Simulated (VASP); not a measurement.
Runs of VASP 6.6.1 on BeTe. Symmetry: P6_3/mmc, No. 194, hexagonal system. The conventional cell has a = 4.031 Å, b = 4.031 Å, c = 8.144 Å, α = 90.00°, β = 90.00°, γ = 120.00°. Be (site symmetry -6m2) has 3 Te at 2.33 Å within 3.1 Å. Te (site symmetry -6m2) has 3 Be at 2.33 Å within 3.1 Å. 

| task | level | spin | k mesh | grid for exact exchange (PRECFOCK) | share of exact exchange | screening parameter | gap on the mesh (eV) | pressure (GPa) |
| --- | --- | --- | --- | --- | --- | --- | --- | --- |
| single point | HSE06 | off | 6 × 6 × 2 | Normal | 0.25 | 0.2079 1/Å | 3.58 | -0.4 |
| single point | PBE | non-collinear, zero start, SOC | 12 × 12 × 4 | - | - | - | - | 0.5 |
| single point | PBE0 | off | 6 × 6 × 2 | Normal | 0.25 | - | (a) | -0.5 |
| dielectric tensor | r2SCAN | off | 6 × 6 × 4 | - | - | - | (b) | - |

Alike in all rows: potentials or basis VASP PAW PBE potentials, release 64 (Be, Te); cell as given; cutoff (eV) 520; smearing gaussian 0.01 eV.

Question: Fill in the values left out.

Answer: (a) 4.29; (b) 3.06.

Caveats: the PAW data sets were made with another functional, which shifts forces and pressure a little (at least some runs); spin-orbit coupling is left out, which moves the levels of the heavy elements (at least some runs).

A k mesh can miss the band edges, and rows without SOC leave out spin-orbit coupling on Te.

Cost: 4 timed runs behind this (inputs of 4 atoms) took 4.1 to 32 min of wall time each, on one MPI rank of AMD EPYC 9R45 (Zen 5). For example: PBE single point with spin-orbit coupling, 4.1 min; HSE06 single point, 19 min; PBE0 single point, 24 min. Launch command of the longest: `mpirun -np 1 vasp_std > vasp.out`. This isn't a like-for-like benchmark. The hosts were shared with other jobs.
